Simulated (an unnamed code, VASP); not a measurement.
# Two plane-wave programs on ZrB2

INCAR

```
  PREC = Accurate
  ENCUT = 600
  EDIFF = 1E-6
  ISMEAR = 0
  SIGMA = 0.1
  LREAL = F
  LASPH = T
  NELM = 80
  ALGO = Normal
  ISIF = 3
  LWAVE = F
  LCHARG = F
  GGA = PE
  IBRION = 2
  NSW = 90
  EDIFFG = -0.04
```

The input KPOINTS:

```
regular mesh
0
Gamma
  4 4 8
```

POSCAR

```
ZrB2
1.0
    6.4842985412      0.0000000000      0.0000000000
    0.0000000000      6.4842985412      0.0000000000
    0.0000000000      0.0000000000      2.4494445841
Zr B
2 4
Direct
    0.5000000000      0.5000000000      0.0000000000
    0.0000000000      0.0000000000      0.5000000000
    0.2500000000      0.7500000000      0.7500000000
    0.7500000000      0.2500000000      0.7500000000
    0.7500000000      0.7500000000      0.2500000000
    0.2500000000      0.2500000000      0.2500000000
```

Input for the unnamed code:

```yaml
crystal:
  lattice:
    - [6.4842985412, 0.0, 0.0]
    - [0.0, 6.4842985412, 0.0]
    - [0.0, 0.0, 2.4494445841]
  atoms:
    - { symbol: Zr, position: [0.5, 0.5, 0.0] }
    - { symbol: Zr, position: [0.0, 0.0, 0.5] }
    - { symbol: B, position: [0.25, 0.75, 0.75] }
    - { symbol: B, position: [0.75, 0.25, 0.75] }
    - { symbol: B, position: [0.75, 0.75, 0.25] }
    - { symbol: B, position: [0.25, 0.25, 0.25] }
basis:
  ecutwfc: 420
kpoints:
  mp_grid: { grid: [4, 4, 8] }
hamiltonian:
  xc: pbe
scf:
  occupations: { method: gaussian, width: 0.1 }
  lower_state_search: "off"
output:
  forces: true
  stress: true
  eigenvalues: true
relax:
  adjacent_minimum: "off"
  f_tol: 0.04
  max_steps: 70
  cell: { stress_tol: 0.4 }
```

Alike in both runs: task relaxation of cell and atoms; functional PBE; k mesh 4 × 4 × 8; occupations gaussian, width 0.1 eV; no spin polarisation.

|  | VASP | unnamed code |
| --- | --- | --- |
| version | VASP 6.6.1 | unnamed code |
| potentials or method | VASP PAW PBE potentials, release 64 (Zr_sv, B) | scalar-relativistic, plane waves, PAW |
| plane-wave cutoff (eV) | 600 | 420 |
| valence electrons in the cell | 36 | 36 |

|  | VASP | unnamed code | unnamed code less VASP |
| --- | --- | --- | --- |
| gap on the k mesh at the Fermi level, each at its own relaxed structure (eV) | none | none | - |
| relaxed volume (Å³/atom) | 17.80 | 17.83 | +0.029 |
| relaxed length of the cell vector where the two differ most in proportion (Å) | 6.395 | 6.401 | +0.0063 |

A gap of «none» marks a metal or a gap that the smearing closes.

Cost of the runs:

- unnamed code: 7.5 s of wall time on 1 thread of an AMD EPYC 9R45 (Zen 5), started by `dft run input.yaml --threads 1 --pin off --max-ram 2560MiB --backend cpu --events-out ev --progress --plain --runs-dir out`.

Each run was timed once on a host shared with other jobs, which can slow it. The unnamed code's time covers its whole relaxation, of 5 steps. The unnamed code was a development build.
